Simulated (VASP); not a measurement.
# Ni2N (P6_3/mmc) in VASP: notebook

Ni2N is run at these levels: PBE; tasks: single point, relaxation of cell and atoms.

Everything below comes from runs of VASP 6.6.1. Logs are shortened: lines on timing, memory, paths and dates and some standing lists are left out, and cuts for length are marked.

## (1) The cell of the first run

Symmetry: P6_3/mmc, No. 194, hexagonal system. Conventional cell: a = 2.711 Å, b = 2.711 Å, c = 8.894 Å, α = 90.00°, β = 90.00°, γ = 120.00°. Ni (site symmetry 3m) has 3 N at 1.96 Å and 1 Ni at 2.36 Å within 2.6 Å. N (site symmetry -6m2) has 6 Ni at 1.96 Å within 2.6 Å.

## (2) Single point, PBE

Input file INCAR:

```
PREC = Accurate ; ENCUT = 520
EDIFF = 1E-6 ; ISMEAR = 0
SIGMA = 0.1 ; LREAL = F
LASPH = T ; NELM = 100
ALGO = Normal ; ISIF = 2
LWAVE = F ; LCHARG = T
GGA = PE ; LELF = T
LVHAR = T ; NBANDS = 34
```

Input file KPOINTS:

```
Automatic mesh
0
Gamma
  12 12 2
```

Input file POSCAR:

```
Ni2N
1.0
    2.7107737292      0.0000000000      0.0000000000
   -1.3553868646      2.3475989134      0.0000000000
    0.0000000000      0.0000000000      8.8941148967
Ni N
4 2
Direct
    0.3333333333      0.6666666667      0.6175701548
    0.6666666667      0.3333333333      0.1175701548
    0.3333333333      0.6666666667      0.8824298452
    0.6666666667      0.3333333333      0.3824298452
    0.3333333333      0.6666666667      0.2500000000
    0.6666666667      0.3333333333      0.7500000000
```

Potentials or basis: VASP PAW PBE potentials, release 64 (Ni, N).

Run with:

```
> cat potpaw_PBE.64/Ni/POTCAR potpaw_PBE.64/N/POTCAR > POTCAR
> mpirun -np 1 vasp_std > vasp.out
```

OUTCAR:

```text
PREC = Accurate
   ENCUT = 520
   EDIFF = 1E-6
   ISMEAR = 0
   LREAL = F
   LASPH = T
   NELM = 100
   ISIF = 2
   GGA = PE

 ion  position               nearest neighbor table
   1  0.333  0.667  0.618-   6 1.96   6 1.96   6 1.96   3 2.36   4 2.61   4 2.61   4 2.61
   2  0.667  0.333  0.118-   5 1.96   5 1.96   5 1.96   4 2.36   3 2.61   3 2.61   3 2.61
   3  0.333  0.667  0.882-   6 1.96   6 1.96   6 1.96   1 2.36   2 2.61   2 2.61   2 2.61
   4  0.667  0.333  0.382-   5 1.96   5 1.96   5 1.96   2 2.36   1 2.61   1 2.61   1 2.61
   5  0.333  0.667  0.250-   2 1.96   4 1.96   2 1.96   4 1.96   2 1.96   4 1.96
   6  0.667  0.333  0.750-   1 1.96   3 1.96   1 1.96   3 1.96   1 1.96   3 1.96

  LATTYP: Found a hexagonal cell.
 ALAT       =     2.7107737292
 C/A-ratio  =     3.2810244547

  Lattice vectors:

 A1 = (   2.7107737292,   0.0000000000,   0.0000000000)
 A2 = (  -1.3553868646,   2.3475989134,   0.0000000000)
 A3 = (   0.0000000000,   0.0000000000,   8.8941148967)

Analysis of symmetry for initial positions (statically):
=====================================================================
 Subroutine PRICEL returns:
 Original cell was already a primitive cell.

 Routine SETGRP: Setting up the symmetry group for a
 hexagonal supercell.

 Subroutine GETGRP returns: Found 24 space group operations
 (whereof 12 operations were pure point group operations)
 out of a pool of 24 trial point group operations.

The static configuration has the point symmetry D_3d.
 The point group associated with its full space group is D_6h.

Analysis of symmetry for dynamics (positions and initial velocities):
=====================================================================
 Subroutine PRICEL returns:
 Original cell was already a primitive cell.

 Routine SETGRP: Setting up the symmetry group for a
 hexagonal supercell.

 Subroutine GETGRP returns: Found 24 space group operations
 (whereof 12 operations were pure point group operations)
 out of a pool of 24 trial point group operations.

The dynamic configuration has the point symmetry D_3d.
 The point group associated with its full space group is D_6h.

 Subroutine INISYM returns: Found 24 space group operations
 (whereof 12 operations are pure point group operations),
 and found     1 'primitive' translations

----------------------------------------------------------------------------------------

                                     Primitive cell

[... 96 lines left out ...]
   ENCUT  =  520.0 eV  38.22 Ry    6.18 a.u.   5.04  5.04 16.54*2*pi/ulx,y,z
   NELM   =    100;   NELMIN=  2; NELMDL= -5     # of ELM steps
   EDIFF  = 0.1E-05   stopping-criterion for ELM
   LREAL  =      F    real-space projection
   EDIFFG = 0.1E-04   stopping-criterion for IOM
   NSW    =      0    number of steps for IOM
   IBRION =     -1    ionic relax: 0-MD 1-quasi-New 2-CG
   NFREE  =      0    steps in history (QN), initial steepest desc. (CG)
   ISIF   =      2    stress and relaxation
   ISYM   =      2    0-nonsym 1-usesym 2-fastsym
   POTIM  = 0.5000    time-step for ionic-motion
   TEBEG  =    0.0;   TEEND  =   0.0 temperature during run
   PSTRESS=    0.0 pullay stress
   NELECT =      50.0000    total number of electrons
   NUPDOWN=      -1.0000    fix difference up-down
   EMIN   =  10.00;   EMAX   =-10.00  energy-range for DOS
   EFERMI =   0.00;   METHOD = LEGACY
   ISMEAR =     0;   SIGMA  =   0.10  broadening in eV -4-tet -1-fermi 0-gaus
   EFERMI_NEDOS =   21; number of points for ismear=-14 and -15
   IALGO  =     38    algorithm
   IMIX   =      4    mixing-type and parameters
     AMIX     =   0.40;   BMIX     =  1.00
     AMIX_MAG =   1.60;   BMIX_MAG =  1.00
  volume/ion in A,a.u.               =       9.43        63.66
  Fermi-wavevector in a.u.,A,eV,Ry     =   1.570814  2.968409 33.571801  2.467458
  Thomas-Fermi vector in A             =   2.672491
   LORBIT       =      0    0 simple, 1 ext, 2 COOP (PROOUT), +10 PAW based schemes
   GGA     = PE    functional components
   LHFCALC =     F    Hartree Fock is set to
   AEXX    =    0.0000 exact exchange contribution
   IVDW    =     0    specifies the selected vdW correction
   LEPSILON=     F    determine dielectric tensor
   LRPA    =     F    only Hartree local field effects (RPA)
 non-spin polarized calculation
 Gauss-broadening in eV      SIGMA  =   0.10
  energy-cutoff  :      520.00
  volume of cell :       56.60
 maximum number of plane-waves:      1542
   NGX = 11   NGY = 11   NGZ = 33

 number of electron      50.0000001 magnetization

 Free energy of the ion-electron system (eV)
  ---------------------------------------------------
  ext. energy  EPLUGINS =         0.00000000
  ---------------------------------------------------
  free energy    TOTEN  =       -36.95654183 eV

  energy without entropy =      -36.92859755  energy(sigma->0) =      -36.94256969

 E-fermi :   9.3530     XC(G=0): -13.1072

 val. band max:        9.3523875743   @ k =   0.2500   0.0000   0.0000
 cond. band min:       9.3771062784   @ k =   0.4167   0.1667   0.5000
 fundamental gap:      0.0247187041
 Fermi energy:         9.3529983506

 k-point     1 :       0.0000    0.0000    0.0000
  band No.  band energies     occupation
      1      -8.3250      2.00000
      2      -8.1895      2.00000
      3       0.4987      2.00000
      4       1.7984      2.00000
      5       4.4810      2.00000
      6       4.7191      2.00000
[... 877 lines left out ...]
     33      18.2370      0.00000
     34      18.2370      0.00000

 [... further k-points ...]
[... 5 lines left out ...]
  --------------------------------------------------------------------------------------
  -------------------------------------------------------------------------------------
  Total        0.2904438      0.2904438      0.2097472      0.0000000      0.0000000      0.0000000
  in kB        8.2215321      8.2215321      5.9372718      0.0000000      0.0000000      0.0000000
  external PRESSURE =       7.4601120 kB  Pullay stress =       0.0000000 kB

 VOLUME and BASIS-vectors are now :
 -----------------------------------------------------------------------------
  energy-cutoff  :      520.00
  volume of cell :       56.60
      direct lattice vectors                 reciprocal lattice vectors
     2.710773729  0.000000000  0.000000000     0.368898366  0.212983571  0.000000000
    -1.355386865  2.347598913  0.000000000     0.000000000  0.425967142  0.000000000
     0.000000000  0.000000000  8.894114897     0.000000000  0.000000000  0.112433897

 POSITION                                       TOTAL-FORCE (eV/Angst)
 -----------------------------------------------------------------------------------
     -0.00000      1.56507      5.49274        -0.000000      0.000000     -0.045564
      1.35539      0.78253      1.04568         0.000000      0.000000     -0.045564
     -0.00000      1.56507      7.84843        -0.000000      0.000000      0.045564
      1.35539      0.78253      3.40137         0.000000     -0.000000      0.045564
     -0.00000      1.56507      2.22353         0.000000      0.000000     -0.000000
      1.35539      0.78253      6.67059        -0.000000     -0.000000      0.000000
 -----------------------------------------------------------------------------------
    total drift:                               -0.000000      0.000000     -0.000000

  FREE ENERGIE OF THE ION-ELECTRON SYSTEM (eV)
  ---------------------------------------------------
  free  energy   TOTEN  =       -36.9565418302 eV

  energy  without entropy=      -36.9285975482  energy(sigma->0) =      -36.94256969
```

stdout:

```text
POSCAR found type information on POSCAR NiN
 POSCAR found :  2 types and       6 ions
 scaLAPACK will be used
 LDA part: xc-table for (Slater+PW92), standard interpolation
 POSCAR, INCAR and KPOINTS ok, starting setup
 FFT: planning ... GRIDC
 FFT: planning ... GRID_SOFT
 FFT: planning ... GRID
 WAVECAR not read
 entering main loop
```

Wall time 49 s (1 thread of AMD EPYC 9R45 (Zen 5), shared host); peak memory 0.17 GiB.

Results:

```yaml
Free_energy: -36.9565 eV
Pressure: 0.7 GPa
Largest_force: 0.046 eV/Å
Band_gap_on_the_k_mesh: zero (band 25 reaches 9.87 eV, above the bottom of band 26 at 8.79 eV)
```

Forces on the atoms (eV/Å):
```
Ni   0.000  0.000 -0.046
Ni   0.000  0.000 -0.046
Ni   0.000  0.000  0.046
Ni   0.000  0.000  0.046
N    0.000  0.000  0.000
N    0.000  0.000  0.000
```

Stress tensor (GPa, compression positive):
```
0.82 0.00 0.00
0.00 0.82 0.00
0.00 0.00 0.59
```

Caveat: the run has no spin polarisation. With open d or f shells a metallic result of PBE can be an artefact of self-interaction; +U or a hybrid may open a gap.

## (3) Relaxation of cell and atoms, PBE

This run uses another cell than the first one, of 8.30 Å³/atom, 0.880 times its volume.

Input file INCAR:

```
ALGO = Normal
EDIFF = 1E-7
EDIFFG = -0.04
ENCUT = 600
GGA = PE
IBRION = 2
ISIF = 3
ISMEAR = 0
LASPH = T
LCHARG = F
LREAL = F
LWAVE = F
NELM = 60
NSW = 90
PREC = Accurate
SIGMA = 0.1
```

Input file KPOINTS:

```
k-points
0
Gamma
  12 12 2
```

Input file POSCAR:

```
Ni2N
1.0
    2.4542655817      0.0000000000      0.0000000000
   -1.2271327909      2.1254563414      0.0000000000
    0.0000000000      0.0000000000      9.5460866935
Ni N
4 2
Direct
    0.3333333333      0.6666666667      0.6275000000
    0.6666666667      0.3333333333      0.1275000000
    0.3333333333      0.6666666667      0.8725000000
    0.6666666667      0.3333333333      0.3725000000
    0.3333333333      0.6666666667      0.2500000000
    0.6666666667      0.3333333333      0.7500000000
```

Potentials or basis: VASP PAW PBE potentials, release 64 (Ni, N).

Run with:

```
> cat potpaw_PBE.64/Ni/POTCAR potpaw_PBE.64/N/POTCAR > POTCAR
> mpirun -np 1 vasp_std > vasp.out
```

OUTCAR:

```text
EDIFF = 1E-7
   EDIFFG = -0.04
   ENCUT = 600
   GGA = PE
   IBRION = 2
   ISIF = 3
   ISMEAR = 0
   LASPH = T
   LREAL = F
   NELM = 60
   NSW = 90
   PREC = Accurate

 ion  position               nearest neighbor table
   1  0.333  0.667  0.627-   6 1.84   6 1.84   6 1.84   3 2.34   4 2.82   4 2.82   4 2.82
   2  0.667  0.333  0.127-   5 1.84   5 1.84   5 1.84   4 2.34   3 2.82   3 2.82   3 2.82
   3  0.333  0.667  0.873-   6 1.84   6 1.84   6 1.84   1 2.34   2 2.82   2 2.82   2 2.82
   4  0.667  0.333  0.373-   5 1.84   5 1.84   5 1.84   2 2.34   1 2.82   1 2.82   1 2.82
   5  0.333  0.667  0.250-   2 1.84   4 1.84   2 1.84   4 1.84   2 1.84   4 1.84
   6  0.667  0.333  0.750-   1 1.84   3 1.84   1 1.84   3 1.84   1 1.84   3 1.84

  LATTYP: Found a hexagonal cell.
 ALAT       =     2.4542655817
 C/A-ratio  =     3.8895899306

  Lattice vectors:

 A1 = (   2.4542655817,   0.0000000000,   0.0000000000)
 A2 = (  -1.2271327909,   2.1254563414,   0.0000000000)
 A3 = (   0.0000000000,   0.0000000000,   9.5460866935)

Analysis of symmetry for initial positions (statically):
=====================================================================
 Subroutine PRICEL returns:
 Original cell was already a primitive cell.

 Routine SETGRP: Setting up the symmetry group for a
 hexagonal supercell.

 Subroutine GETGRP returns: Found 24 space group operations
 (whereof 12 operations were pure point group operations)
 out of a pool of 24 trial point group operations.

The static configuration has the point symmetry D_3d.
 The point group associated with its full space group is D_6h.

Analysis of symmetry for dynamics (positions and initial velocities):
=====================================================================
 Subroutine PRICEL returns:
 Original cell was already a primitive cell.

 Routine SETGRP: Setting up the symmetry group for a
 hexagonal supercell.

 Subroutine GETGRP returns: Found 24 space group operations
 (whereof 12 operations were pure point group operations)
 out of a pool of 24 trial point group operations.

The dynamic configuration has the point symmetry D_3d.
 The point group associated with its full space group is D_6h.

 Subroutine INISYM returns: Found 24 space group operations
 (whereof 12 operations are pure point group operations),
 and found     1 'primitive' translations

[... 123 lines left out ...]
  volume/ion in A,a.u.               =       8.30        56.01
  Fermi-wavevector in a.u.,A,eV,Ry     =   1.639325  3.097876 36.564123  2.687387
  Thomas-Fermi vector in A             =   2.730150
   LORBIT       =      0    0 simple, 1 ext, 2 COOP (PROOUT), +10 PAW based schemes
   GGA     = PE    functional components
   LHFCALC =     F    Hartree Fock is set to
   AEXX    =    0.0000 exact exchange contribution
   IVDW    =     0    specifies the selected vdW correction
   LEPSILON=     F    determine dielectric tensor
   LRPA    =     F    only Hartree local field effects (RPA)
 conjugate gradient relaxation of ions
 non-spin polarized calculation
 Gauss-broadening in eV      SIGMA  =   0.10
  energy-cutoff  :      600.00
  volume of cell :       49.80
 maximum number of plane-waves:      1698
 NGX is ok and might be reduce to    20
   NGX =  9   NGY =  9   NGZ = 39

--------------------------------------- Ionic step        1  -------------------------------------------

 number of electron      49.9999982 magnetization

 Free energy of the ion-electron system (eV)
  ---------------------------------------------------
  ext. energy  EPLUGINS =         0.00000000
  ---------------------------------------------------
  free energy    TOTEN  =       -34.78323354 eV

  energy without entropy =      -34.76506524  energy(sigma->0) =      -34.77414939

 E-fermi :  11.4770     XC(G=0): -13.8151

 val. band max:       11.4192319879   @ k =   0.2500   0.1667   0.0000
 cond. band min:      11.4846764109   @ k =   0.1667   0.0000   0.5000
 fundamental gap:      0.0654444230
 Fermi energy:        11.4769989215

 k-point     1 :       0.0000    0.0000    0.0000
  band No.  band energies     occupation
      1      -8.4925      2.00000
      2      -8.4253      2.00000
      3       1.0388      2.00000
      4       1.7935      2.00000
      5       5.4818      2.00000
      6       6.1985      2.00000
[... 896 lines left out ...]
  FREE ENERGIE OF THE ION-ELECTRON SYSTEM (eV)
  ---------------------------------------------------
  free  energy   TOTEN  =       -36.4493635957 eV

  energy  without entropy=      -36.4187446378  energy(sigma->0) =      -36.43405412

[... ionic steps 4 to 9 ...]

--------------------------------------- Ionic step       10  -------------------------------------------

 number of electron      49.9999998 magnetization

------------------------ aborting loop because EDIFF is reached ----------------------------------------
[... 75 lines left out ...]
--------------------------------------- Ionic step       12  -------------------------------------------

 number of electron      50.0000012 magnetization

 Free energy of the ion-electron system (eV)
  ---------------------------------------------------
  ext. energy  EPLUGINS =         0.00000000
  ---------------------------------------------------
  free energy    TOTEN  =       -36.95272235 eV

  energy without entropy =      -36.92565384  energy(sigma->0) =      -36.93918810

 E-fermi :   9.3068     XC(G=0): -13.0890

 val. band max:        9.2772715180   @ k =   0.3333  -0.0000   0.0000
 cond. band min:       9.3205109640   @ k =   0.4167   0.1667   0.5000
 fundamental gap:      0.0432394460
 Fermi energy:         9.3068124979

 k-point     1 :       0.0000    0.0000    0.0000
  band No.  band energies     occupation
      1      -8.3223      2.00000
      2      -8.1838      2.00000
      3       0.4876      2.00000
      4       1.8027      2.00000
      5       4.4759      2.00000
      6       4.6699      2.00000
[... 816 lines left out ...]
  FREE ENERGIE OF THE ION-ELECTRON SYSTEM (eV)
  ---------------------------------------------------
  free  energy   TOTEN  =       -36.9527223470 eV

  energy  without entropy=      -36.9256538440  energy(sigma->0) =      -36.93918810

 reached required accuracy - stopping structural energy minimisation
```

OSZICAR:

```text
N       E                     dE             d eps       ncg     rms          rms(c)
DAV:   1     0.438844557707E+03    0.43884E+03   -0.26169E+04  2288   0.269E+03
DAV:   2     0.153411790447E+02   -0.42350E+03   -0.40369E+03  2334   0.486E+02
DAV:   3    -0.404182986647E+02   -0.55759E+02   -0.53352E+02  2906   0.195E+02
[... 157 lines left out ...]
DAV:   6    -0.369527193681E+02    0.86798E-04   -0.46775E-04  2714   0.198E-01    0.261E-02
DAV:   7    -0.369527200869E+02   -0.71878E-06   -0.38999E-05  2796   0.102E-01    0.119E-02
DAV:   8    -0.369527220474E+02   -0.19604E-05   -0.90956E-06  2542   0.403E-02    0.212E-03
DAV:   9    -0.369527223216E+02   -0.27424E-06   -0.37219E-07  1872   0.753E-03    0.108E-03
DAV:  10    -0.369527223470E+02   -0.25385E-07   -0.68942E-08  1140   0.240E-03
  12 F= -.36952722E+02 E0= -.36939188E+02  d E =-.965236E-02
```

It took 11 min on 1 thread of Intel Xeon Platinum 8488C (Sapphire Rapids), shared host; peak memory 0.22 GiB.

What came out:

```
Free energy                            : -36.9527 eV
Relaxed volume                         : 9.46 Å³/atom
Relaxed cell                           : a = 2.719 Å, b = 2.719 Å, c = 8.865 Å, α = 90.00°, β = 90.00°, γ = 120.00°
Space group after relaxing (to 0.05 Å) : P6_3/mmc (No. 194)
Energy gained by relaxing              : 361.6 meV/atom
Ionic steps                            : 12
Pressure after relaxing                : -0.1 GPa
Largest force after relaxing           : 0.012 eV/Å
Band gap on the k mesh                 : zero (band 25 reaches 9.84 eV, above the bottom of band 26 at 8.75 eV)
```

Forces in eV/Å, atoms in the order of the input:
```
Ni   0.000  0.000 -0.012
Ni   0.000  0.000 -0.012
Ni   0.000  0.000  0.012
Ni   0.000  0.000  0.012
N    0.000  0.000  0.000
N    0.000  0.000  0.000
```

Stress tensor (GPa, compression positive):
```
-0.38  0.00  0.00
 0.00 -0.38  0.00
 0.00  0.00  0.57
```

Step by step:
| step | energy change (eV) | largest force (eV/Å) | pressure (GPa) | volume (Å³) |
| --- | --- | --- | --- | --- |
| 1 | 0.0000 | 3.1813 | 57.67 | 49.80 |
| 2 | 1.0386 | 2.0618 | -35.00 | 74.43 |
| 3 | -1.6661 | 0.4550 | -5.75 | 58.61 |
| 4 | -1.6746 | 0.3355 | -3.65 | 58.11 |
| 5 | -1.6757 | 0.2825 | -2.71 | 57.89 |
| 6 | -2.0535 | 0.2224 | -1.71 | 57.83 |
| 7 | -2.1136 | 0.5162 | -0.51 | 57.73 |
| 8 | -2.1186 | 0.6476 | 0.06 | 57.68 |
| 9 | -2.1597 | 0.0472 | -3.00 | 57.72 |
| 10 | -2.1598 | 0.0112 | -3.15 | 57.72 |
| 11 | -2.1655 | 0.0062 | 2.03 | 56.19 |
| 12 | -2.1695 | 0.0124 | -0.07 | 56.77 |

Final structure:
```
CELL_PARAMETERS angstrom
2.71945 0.00000 0.00000
-1.35973 2.35511 0.00000
0.00000 0.00000 8.86453
ATOMIC_POSITIONS crystal
Ni 0.33333 0.66667 0.61737
Ni 0.66667 0.33333 0.11737
Ni 0.33333 0.66667 0.88263
Ni 0.66667 0.33333 0.38263
N 0.33333 0.66667 0.25000
N 0.66667 0.33333 0.75000
```

Levels at points of the mesh, in eV from the Fermi level:
| k point | band 21 | band 22 | band 23 | band 24 | band 25 | band 26 | band 27 | band 28 | band 29 | band 30 |
| --- | --- | --- | --- | --- | --- | --- | --- | --- | --- | --- |
| (0.00, 0.00, 0.00) | -1.67 | -1.67 | -1.17 | -1.17 | -0.55 | 0.44 | 1.43 | 1.43 | 1.61 | 1.61 |
| (0.50, 0.00, 0.00) | -1.14 | -1.00 | -0.94 | -0.84 | -0.81 | -0.25 | 0.48 | 1.25 | 3.56 | 4.30 |
| (0.00, 0.00, 0.50) | -1.35 | -1.35 | -1.35 | -1.35 | -0.13 | -0.13 | 1.52 | 1.52 | 1.52 | 1.52 |
| (0.50, 0.00, 0.50) | -1.06 | -1.06 | -0.81 | -0.81 | -0.56 | -0.56 | 0.90 | 0.90 | 3.62 | 3.62 |

Caveat: the run has no spin polarisation. Spin polarisation is off, so any magnetic state and its effect on volume and gap are missing.
